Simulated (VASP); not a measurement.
A run of VASP 6.6.1 is set up as follows.

File INCAR:

```
ALGO     = Normal         # electronic algorithm
EDIFF    = 1E-6           # SCF threshold, eV
ENCUT    = 500            # plane-wave cutoff, eV
GGA      = PS             # functional
GGA_COMPAT= F            
ISIF     = 2              # what is computed and relaxed
ISMEAR   = 0              # smearing method
LASPH    = T              # aspherical terms in the spheres
LCHARG   = F              # write CHGCAR
LREAL    = F              # projectors in reciprocal space
LWAVE    = F              # write WAVECAR
NBANDS   = 16             # bands
NELM     = 120            # most SCF steps
PREC     = Accurate       # precision mode
SIGMA    = 0.1            # smearing width, eV
```

The input KPOINTS:

```
k-points
0
Gamma
  10 10 10
```

File POSCAR:

```
InAs
1.0
    0.0000000000      3.0273227699      3.0893432304
    3.0273227699      0.0000000000      3.0893432304
    3.0273227699      3.0273227699      0.0000000000
In As
1 1
Direct
    0.0000000000      0.0000000000      0.0000000000
    0.2500000000      0.2500000000      0.2500000000
```

Potentials or basis: VASP PAW PBE potentials, release 64 (In_d, As).

Command:

```bash
$ cat potpaw_PBE.64/In_d/POTCAR potpaw_PBE.64/As/POTCAR > POTCAR
$ mpirun -np 1 vasp_std > vasp.out
```

(1) Estimate the pressure.

(2) What does it give for the band gap on the k mesh?

Answers

(1) -0.2 GPa.

(2) zero (filled and empty bands touch).

Caveat: the cell differs from its parent crystal (strained cell); semilocal functionals underestimate gaps, and a narrow one can read as zero; the PAW data sets were made with another functional, which shifts forces and pressure a little; spin-orbit coupling is left out, which moves the levels of the heavy elements.

Time and hardware: the PBEsol single point behind this (2 atoms in its input) needed 66 s of wall time on one MPI rank of Intel Xeon 8481C. The host was shared, so the time is rough.
